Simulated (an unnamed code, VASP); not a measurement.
# One calculation of Hg, two programs

Contents of INCAR:

```
PREC = Accurate
ENCUT = 520
EDIFF = 1E-6
ISMEAR = 0
SIGMA = 0.15
LREAL = F
LASPH = T
NELM = 60
ALGO = Fast
ISIF = 2
LWAVE = F
LCHARG = F
GGA = PS
NBANDS = 19
```

Contents of KPOINTS:

```
Automatic mesh
0
Gamma
  18 18 10
```

The input POSCAR:

```
Hg
1.0
    3.6545188601      0.0000000000      0.0000000000
   -1.8272594301      3.1649061715      0.0000000000
    0.0000000000      0.0000000000      4.9240709811
Hg
2
Direct
    0.6666666667      0.3333333333      0.7500000000
    0.3333333333      0.6666666667      0.2500000000
```

Input for the unnamed code:

```yaml
crystal:
  lattice:
    - [3.6545188601, 0.0, 0.0]
    - [-1.8272594301, 3.1649061715, 0.0]
    - [0.0, 0.0, 4.9240709811]
  atoms:
    - { symbol: Hg, position: [0.6666666667, 0.3333333333, 0.75] }
    - { symbol: Hg, position: [0.3333333333, 0.6666666667, 0.25] }
basis:
  ecutwfc: 420
kpoints:
  mp_grid: { grid: [18, 18, 10] }
hamiltonian:
  xc: pbesol
scf:
  occupations: { method: gaussian, width: 0.15 }
output:
  forces: true
  stress: true
  eigenvalues: true
```

Alike in both runs: task single point; functional PBEsol; k mesh 18 × 18 × 10; occupations gaussian, width 0.15 eV; no spin polarisation.

|  | VASP | unnamed code |
| --- | --- | --- |
| version | VASP 6.6.1 | unnamed code |
| potentials or method | VASP PAW PBE potentials, release 64 (Hg) | scalar-relativistic, plane waves, PAW |
| plane-wave cutoff (eV) | 520 | 420 |
| valence electrons in the cell | 24 | 40 |

The unnamed code gave:

- gap on the k mesh at the Fermi level (eV): none
- pressure (GPa): -2.9
- traceless stress, the component that is largest in VASP (GPa): -0.55

Q: Estimate VASP's values.

A: gap on the k mesh at the Fermi level (eV): none; pressure (GPa): -2.7; traceless stress, the component that is largest in VASP (GPa): -0.46.

VASP's potentials were made for PBE, not for PBEsol. A gap of «none» marks a metal or a gap that the smearing closes. VASP's potentials hold 24 valence electrons a cell and the unnamed code's 40, so a difference there can come from the potentials and not from the codes.

Neither program's run includes spin-orbit coupling.
